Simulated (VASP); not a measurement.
Bi:

```
Bi
1.0
    -1.98143    1.98143    1.98143
     1.98143   -1.98143    1.98143
     1.98143    1.98143   -1.98143
Bi
1
Cartesian
  0.0000 0.0000 0.0000
```

This isn't the form of Bi at room conditions, which is rhombohedral.

* Program: VASP 6.6.1
* Task: relaxation of cell and atoms
* Functional: PBEsol
* Dispersion: D3(BJ)
* Potentials or basis: VASP PAW PBE potentials, release 64 (Bi_d)
* Cutoff: 500 eV
* k mesh: 14 × 14 × 14
* Occupations: methfessel-paxton, width 0.1 eV
* Spin: no spin polarisation

At the start: pressure -5.0 GPa; volume 31.12 Å³/atom.

How do energy, volume and symmetry change on relaxing?

Over 3 steps the energy falls by 46.5 meV/atom and the volume is 28.42 Å³/atom (-8.7 %); space group Im-3m (No. 229, to 0.1 Å) before and after.

Step by step:
```
step  energy change (eV)  largest force (eV/Å)  pressure (GPa)  volume (Å³)
   1              0.0000                0.0000           -5.03        31.12
   2             -0.0281                0.0000            4.23        26.92
   3             -0.0465                0.0000           -0.06        28.42
```

Final structure:
```xyz
1
Lattice="-1.9224 1.9224 1.9224 1.9224 -1.9224 1.9224 1.9224 1.9224 -1.9224" Properties=species:S:1:pos:R:3 pbc="T T T"
Bi    0.0000    0.0000    0.0000
```

Caveat: the PAW data sets were made with another functional, which shifts forces and pressure a little.

Run time: the PBEsol+D3(BJ) cell relaxation behind this took 87 s on one MPI rank of Intel Xeon 8481C. Command: `mpirun -np 1 vasp_std > vasp.out`. The host was shared with other jobs, which can slow a run.
